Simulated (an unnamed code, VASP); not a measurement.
# Two plane-wave programs on In2GeO

The input INCAR:

```
SYSTEM = In2GeO
PREC = Accurate
ENCUT = 600
EDIFF = 1E-6
ISMEAR = 0
SIGMA = 0.1
LREAL = .FALSE.
LASPH = .TRUE.
NELM = 60
ALGO = Normal
ISIF = 3
LWAVE = .FALSE.
LCHARG = .FALSE.
GGA = PE
IBRION = 2
NSW = 90
EDIFFG = -0.04
```

File KPOINTS:

```
regular mesh
0
G
  6 6 4
  0 0 0
```

The input POSCAR:

```
In2GeO
1.0
    4.8962424600      0.0000000000      0.0000000000
   -2.4481212300      4.2402703600      0.0000000000
    0.0000000000      0.0000000000      4.6756493200
In Ge O
2 1 1
Direct
    0.3333333300      0.6666666700      0.6882289200
    0.6666666700      0.3333333300      0.3117710800
    0.0000000000      0.0000000000      0.0000000000
    0.0000000000      0.0000000000      0.5000000000
```

Input for the unnamed code:

```yaml
crystal:
  lattice:
    - [4.89624246, 0.0, 0.0]
    - [-2.44812123, 4.24027036, 0.0]
    - [0.0, 0.0, 4.67564932]
  atoms:
    - { symbol: In, position: [0.33333333, 0.66666667, 0.68822892] }
    - { symbol: In, position: [0.66666667, 0.33333333, 0.31177108] }
    - { symbol: Ge, position: [0.0, 0.0, 0.0] }
    - { symbol: O, position: [0.0, 0.0, 0.5] }
basis:
  ecutwfc: 420
kpoints:
  mp_grid: { grid: [6, 6, 4] }
hamiltonian:
  xc: pbe
scf:
  occupations: { method: gaussian, width: 0.1 }
  lower_state_search: "off"
output:
  forces: true
  stress: true
  eigenvalues: true
relax:
  adjacent_minimum: "off"
  f_tol: 0.04
  max_steps: 70
  cell: { stress_tol: 0.4 }
```

Alike in both runs: task relaxation of cell and atoms; functional PBE; k mesh 6 × 6 × 4; occupations gaussian, width 0.1 eV; no spin polarisation.

```csv
,VASP,unnamed code
version,VASP 6.6.1,unnamed code
potentials or method,"VASP PAW PBE potentials, release 64 (In_d, Ge_d, O)","scalar-relativistic, plane waves, PAW"
plane-wave cutoff (eV),600,420
valence electrons in the cell,46,46
```

The unnamed code gave:

| Property | Result |
| --- | --- |
| gap on the k mesh at the Fermi level, each at its own relaxed structure (eV) | none |
| relaxed volume (Å³/atom) | 21.73 |
| relaxed length of the cell vector where the two differ most in proportion (Å) | 5.018 |

Task: Estimate VASP's values.

Result: gap on the k mesh at the Fermi level, each at its own relaxed structure (eV): none; relaxed volume (Å³/atom): 21.67; relaxed length of the cell vector where the two differ most in proportion (Å): 5.012.

A gap of «none» marks a metal or a gap that the smearing closes.

Run times:

- unnamed code: 70 s of wall time on 1 thread of an Intel Xeon at 2.5 GHz (Skylake/Cascade Lake), started by `dft run input.yaml --threads 1 --pin off --max-ram 2560MiB --backend cpu --events-out ev --progress --plain --runs-dir out`.

Each time is that of a single run on a host shared with other jobs, which can slow it. The unnamed code's time covers its whole relaxation, of 8 steps. The unnamed code was a development build. These times show the scale of the cost.
